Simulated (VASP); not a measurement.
# InSb (F-43m) in VASP: single point with PBE

Aim: the single point of InSb with PBE.

Everything below comes from runs of VASP 6.6.1. Logs are shortened: lines on timing, memory, paths and dates and some standing lists are left out, and cuts for length are marked.

## 1. The cell of the first run

It takes space group F-43m (No. 216, cubic). Conventional cell: a = 6.635 Å, b = 6.635 Å, c = 6.635 Å, α = 90.00°, β = 90.00°, γ = 90.00°. In (site symmetry -43m) has 4 Sb at 2.87 Å within 3.8 Å. Within 3.8 Å of Sb (site symmetry -43m) lie 4 In at 2.87 Å.

## 2. Single point, PBE

POSCAR

```
InSb
1.0
    0.0000000000      3.3174237972      3.3174237972
    3.3174237972      0.0000000000      3.3174237972
    3.3174237972      3.3174237972      0.0000000000
In Sb
1 1
Direct
    0.0000000000      0.0000000000      0.0000000000
    0.2500000000      0.2500000000      0.2500000000
```

INCAR.step1

```
PREC = Accurate
ENCUT = 400
EDIFF = 1E-6
ISMEAR = 0
SIGMA = 0.1
LREAL = False
LASPH = True
NELM = 120
ALGO = Normal
ISIF = 2
LWAVE = False
LCHARG = True
GGA = PE
NBANDS = 16
GGA_COMPAT = False
NEDOS = 2001
LORBIT = 11
```

KPOINTS.step1

```
regular mesh
0
Gamma
  12 12 12
```

INCAR.step2

```
PREC = Accurate
ENCUT = 400
EDIFF = 1E-6
ISMEAR = -5
SIGMA = 0.1
LREAL = False
LASPH = True
NELM = 120
ALGO = Normal
ISIF = 2
LWAVE = False
LCHARG = False
GGA = PE
LORBIT = 10
NBANDS = 16
NEDOS = 2001
ICHARG = 11
GGA_COMPAT = False
```

KPOINTS.step2

```
regular mesh
0
Gamma
  18 18 18
```

Potentials or basis: VASP PAW PBE potentials, release 64 (In_d, Sb).

Launch:

```console
cat potpaw_PBE.64/In_d/POTCAR potpaw_PBE.64/Sb/POTCAR > POTCAR
cp INCAR.step1 INCAR
cp KPOINTS.step1 KPOINTS
mpirun -np 1 vasp_std > vasp.out
cp INCAR.step2 INCAR
cp KPOINTS.step2 KPOINTS
mpirun -np 1 vasp_std > vasp.out
```

OUTCAR:

```text
PREC = Accurate
   ENCUT = 400
   EDIFF = 1E-6
   ISMEAR = -5
   LREAL = False
   LASPH = True
   NELM = 120
   ISIF = 2
   GGA = PE
   LORBIT = 10
   ICHARG = 11

 ion  position               nearest neighbor table
   1  0.000  0.000  0.000-   2 2.87   2 2.87   2 2.87   2 2.87
   2  0.250  0.250  0.250-   1 2.87   1 2.87   1 2.87   1 2.87

  LATTYP: Found a face centered cubic cell.
 ALAT       =     6.6348475944

  Lattice vectors:

 A1 = (   0.0000000000,   3.3174237972,   3.3174237972)
 A2 = (   3.3174237972,   0.0000000000,   3.3174237972)
 A3 = (   3.3174237972,   3.3174237972,   0.0000000000)

Analysis of symmetry for initial positions (statically):
=====================================================================
 Subroutine PRICEL returns:
 Original cell was already a primitive cell.

 Routine SETGRP: Setting up the symmetry group for a
 face centered cubic supercell.

 Subroutine GETGRP returns: Found 24 space group operations
 (whereof 24 operations were pure point group operations)
 out of a pool of 48 trial point group operations.

The static configuration has the point symmetry T_d .

Analysis of symmetry for dynamics (positions and initial velocities):
=====================================================================
 Subroutine PRICEL returns:
 Original cell was already a primitive cell.

 Routine SETGRP: Setting up the symmetry group for a
 face centered cubic supercell.

 Subroutine GETGRP returns: Found 24 space group operations
 (whereof 24 operations were pure point group operations)
 out of a pool of 48 trial point group operations.

The dynamic configuration has the point symmetry T_d .

 Subroutine INISYM returns: Found 24 space group operations
 (whereof 24 operations are pure point group operations),
 and found     1 'primitive' translations

----------------------------------------------------------------------------------------

                                     Primitive cell

  volume of cell :      73.0185

  direct lattice vectors                    reciprocal lattice vectors
     0.000000000  3.317423797  3.317423797    -0.150719363  0.150719363  0.150719363
     3.317423797  0.000000000  3.317423797     0.150719363 -0.150719363  0.150719363
     3.317423797  3.317423797  0.000000000     0.150719363  0.150719363 -0.150719363

  length of vectors
     4.691545726  4.691545726  4.691545726     0.261053594  0.261053594  0.261053594

  position of ions in fractional coordinates (direct lattice)
     0.000000000  0.000000000  0.000000000
     0.250000000  0.250000000  0.250000000

  ion indices of the primitive-cell ions
   primitive index   ion index
                 1           1
                 2           2

----------------------------------------------------------------------------------------

 KPOINTS: regular mesh

Automatic generation of k-mesh.
 Grid dimensions read from file:
 generate k-points for:   18   18   18

 Generating k-lattice:

  Cartesian coordinates                     Fractional coordinates (reciprocal lattice)
    -0.008373298  0.008373298  0.008373298     0.055555556  0.000000000  0.000000000
     0.008373298 -0.008373298  0.008373298     0.000000000  0.055555556  0.000000000
     0.008373298  0.008373298 -0.008373298     0.000000000  0.000000000  0.055555556

  Length of vectors
     0.014502977  0.014502977  0.014502977

  Shift w.r.t. Gamma in fractional coordinates (k-lattice)
     0.000000000  0.000000000  0.000000000

 TETIRR: Found    806 inequivalent tetrahedra from    34992

 Subroutine IBZKPT returns following result:
 ===========================================

 Found    195 irreducible k-points:

 Following reciprocal coordinates:
            Coordinates               Weight
  0.000000  0.000000  0.000000      1.000000
  0.055556  0.000000  0.000000      8.000000
  0.111111  0.000000  0.000000      8.000000
  0.166667  0.000000  0.000000      8.000000
  0.222222  0.000000  0.000000      8.000000
  0.277778  0.000000  0.000000      8.000000
[... 16 lines left out ...]
 -0.277778  0.055556  0.000000     24.000000
 -0.222222  0.055556  0.000000     24.000000
 [... further k-points ...]
   k-points           NKPTS =    195   k-points in BZ     NKDIM =    195   number of bands    NBANDS=     16
   number of dos      NEDOS =   2001   number of ions     NIONS =      2
   total plane-waves  NPLWV =  32768
   dimension x,y,z NGX =    32 NGY =   32 NGZ =   32
   dimension x,y,z NGXF=    64 NGYF=   64 NGZF=   64
   ions per type =               1   1
   NGX,Y,Z   is equivalent  to a cutoff of  11.34, 11.34, 11.34 a.u.
   NGXF,Y,Z  is equivalent  to a cutoff of  22.68, 22.68, 22.68 a.u.
 SYSTEM =  unknown system
   PREC   = accura    normal or accurate (medium, high low for compatibility)
   ISTART =      0    job   : 0-new  1-cont  2-samecut
   ICHARG =     11    charge: 1-file 2-atom 10-const
   ISPIN  =      1    spin polarized calculation?
   LNONCOLLINEAR =      F non collinear calculations
   LSORBIT =      F    spin-orbit coupling
   LASPH  =      T    aspherical Exc in radial PAW
   ENCUT  =  400.0 eV  29.40 Ry    5.42 a.u.   7.65  7.65  7.65*2*pi/ulx,y,z
   NELM   =    120;   NELMIN=  2; NELMDL=  0     # of ELM steps
   EDIFF  = 0.1E-05   stopping-criterion for ELM
   LREAL  =      F    real-space projection
   EDIFFG = 0.1E-04   stopping-criterion for IOM
   NSW    =      0    number of steps for IOM
   IBRION =     -1    ionic relax: 0-MD 1-quasi-New 2-CG
   NFREE  =      0    steps in history (QN), initial steepest desc. (CG)
   ISIF   =      2    stress and relaxation
   ISYM   =      2    0-nonsym 1-usesym 2-fastsym
   POTIM  = 0.5000    time-step for ionic-motion
   TEBEG  =    0.0;   TEEND  =   0.0 temperature during run
   PSTRESS=    0.0 pullay stress
   NELECT =      18.0000    total number of electrons
   NUPDOWN=      -1.0000    fix difference up-down
   EMIN   =  10.00;   EMAX   =-10.00  energy-range for DOS
   EFERMI =   0.00;   METHOD = LEGACY
   ISMEAR =    -5;   SIGMA  =   0.10  broadening in eV -4-tet -1-fermi 0-gaus
   EFERMI_NEDOS =   21; number of points for ismear=-14 and -15
   IALGO  =     38    algorithm
   IMIX   =      4    mixing-type and parameters
     AMIX     =   0.40;   BMIX     =  1.00
     AMIX_MAG =   1.60;   BMIX_MAG =  1.00
  volume/ion in A,a.u.               =      36.51       246.38
  Fermi-wavevector in a.u.,A,eV,Ry     =   1.026490  1.939785 14.336209  1.053682
  Thomas-Fermi vector in A             =   2.160385
   LORBIT       =     10    0 simple, 1 ext, 2 COOP (PROOUT), +10 PAW based schemes
   GGA     = PE    functional components
   LHFCALC =     F    Hartree Fock is set to
   AEXX    =    0.0000 exact exchange contribution
   IVDW    =     0    specifies the selected vdW correction
   LEPSILON=     F    determine dielectric tensor
   LRPA    =     F    only Hartree local field effects (RPA)
 non-spin polarized calculation
 Fermi weights with tetrahedron method with Bloechl corrections
  energy-cutoff  :      400.00
  volume of cell :       73.02
 maximum number of plane-waves:      1363

 number of electron      17.9999998 magnetization

 Free energy of the ion-electron system (eV)
  ---------------------------------------------------
  ext. energy  EPLUGINS =         0.00000000
  ---------------------------------------------------
  free energy    TOTEN  =        -6.95373452 eV

  energy without entropy =       -6.95373452  energy(sigma->0) =       -6.95373452

 E-fermi :   4.3798     XC(G=0):  -8.3838

 val. band max:        4.3799055048   @ k =   0.0000   0.0000   0.0000
 cond. band min:       4.3799057411   @ k =   0.0000   0.0000   0.0000
 fundamental gap:      0.0000002363
 Fermi energy:         4.3798470256

 k-point     1 :       0.0000    0.0000    0.0000
  band No.  band energies     occupation
      1     -10.0883      2.00000
      2     -10.0883      2.00000
      3     -10.0883      2.00000
      4     -10.0203      2.00000
      5     -10.0203      2.00000
      6      -5.9068      2.00000
[... 8 lines left out ...]
     15      12.5169      0.00000
     16      12.5170      0.00000

 k-point     2 :       0.0556    0.0000    0.0000
  band No.  band energies     occupation
      1     -10.0894      2.00000
      2     -10.0878      2.00000
      3     -10.0878      2.00000
      4     -10.0203      2.00000
      5     -10.0203      2.00000
      6      -5.8815      2.00000
[... 8 lines left out ...]
     15      12.2441      0.00000
     16      12.2441      0.00000

 k-point     3 :       0.1111    0.0000    0.0000
  band No.  band energies     occupation
      1     -10.0924      2.00000
      2     -10.0863      2.00000
      3     -10.0863      2.00000
      4     -10.0204      2.00000
      5     -10.0204      2.00000
      6      -5.8062      2.00000
[... 8 lines left out ...]
     15      11.8894      0.00000
     16      11.8894      0.00000

 k-point     4 :       0.1667    0.0000    0.0000
  band No.  band energies     occupation
      1     -10.0971      2.00000
      2     -10.0842      2.00000
      3     -10.0842      2.00000
      4     -10.0204      2.00000
      5     -10.0204      2.00000
      6      -5.6840      2.00000
[... 8 lines left out ...]
     15      11.6495      0.00000
     16      11.6495      0.00000
[... 324 lines left out ...]
 k-point    22 :      -0.3333    0.0556    0.0000
  band No.  band energies     occupation
      1     -10.1169      2.00000
      2     -10.0762      2.00000
      3     -10.0753      2.00000
      4     -10.0204      2.00000
      5     -10.0191      2.00000
      6      -5.0277      2.00000
[... 8 lines left out ...]
     15      11.8090      0.00000
     16      12.6841      0.00000

 k-point    23 :      -0.2778    0.0556    0.0000
  band No.  band energies     occupation
      1     -10.1117      2.00000
      2     -10.0784      2.00000
      3     -10.0771      2.00000
      4     -10.0209      2.00000
      5     -10.0194      2.00000
      6      -5.2363      2.00000
[... 8 lines left out ...]
     15      11.4491      0.00000
     16      12.2760      0.00000

 k-point    24 :      -0.2222    0.0556    0.0000
  band No.  band energies     occupation
      1     -10.1059      2.00000
      2     -10.0810      2.00000
      3     -10.0794      2.00000
      4     -10.0212      2.00000
      5     -10.0196      2.00000
      6      -5.4376      2.00000
[... 8 lines left out ...]
     15      11.3227      0.00000
     16      12.0255      0.00000

 [... further k-points ...]
[... 5 lines left out ...]
  --------------------------------------------------------------------------------------
  -------------------------------------------------------------------------------------
  Total       -0.0076420     -0.0076420     -0.0076420      0.0000000      0.0000000      0.0000000
  in kB       -0.1676810     -0.1676810     -0.1676810      0.0000000      0.0000000      0.0000000
  external PRESSURE =      -0.1676810 kB  Pullay stress =       0.0000000 kB

 VOLUME and BASIS-vectors are now :
 -----------------------------------------------------------------------------
  energy-cutoff  :      400.00
  volume of cell :       73.02
      direct lattice vectors                 reciprocal lattice vectors
     0.000000000  3.317423797  3.317423797    -0.150719363  0.150719363  0.150719363
     3.317423797  0.000000000  3.317423797     0.150719363 -0.150719363  0.150719363
     3.317423797  3.317423797  0.000000000     0.150719363  0.150719363 -0.150719363

 POSITION                                       TOTAL-FORCE (eV/Angst)
 -----------------------------------------------------------------------------------
      0.00000      0.00000      0.00000        -0.000000     -0.000000      0.000000
      1.65871      1.65871      1.65871         0.000000      0.000000     -0.000000
 -----------------------------------------------------------------------------------
    total drift:                                0.000000      0.000000      0.000000

  FREE ENERGIE OF THE ION-ELECTRON SYSTEM (eV)
  ---------------------------------------------------
  free  energy   TOTEN  =        -6.9537345217 eV

  energy  without entropy=       -6.9537345217  energy(sigma->0) =       -6.95373452

 total charge

# of ion       s       p       d       tot
------------------------------------------
    1        0.875   0.652   9.859  11.387
    2        1.143   1.295   0.017   2.455
--------------------------------------------------
tot          2.018   1.948   9.876  13.842
```

Wall time 2.8 min (1 thread of Intel Xeon 8481C, shared host); peak memory 0.29 GiB.

What came out:

| Item | Value |
| --- | --- |
| Valence electrons inside the program's atomic spheres | In 11.39; Sb 2.46 |

Levels at points of the mesh, in eV from the Fermi level:
```tsv
k point	band 5	band 6	band 7	band 8	band 9	band 10	band 11	band 12	band 13	band 14
(0.00, 0.00, 0.00)	-14.40	-10.29	-0.59	0.00	0.00	0.00	2.97	2.97	2.97	5.66
(0.50, 0.00, 0.00)	-14.40	-9.09	-5.30	-0.90	-0.90	0.42	3.80	3.80	6.12	7.88
(0.50, 0.50, 0.00)	-14.39	-8.57	-5.62	-2.04	-2.04	1.36	1.47	7.73	7.73	8.35
```

Caveat: spin-orbit coupling is left out, which moves the levels of the heavy elements.
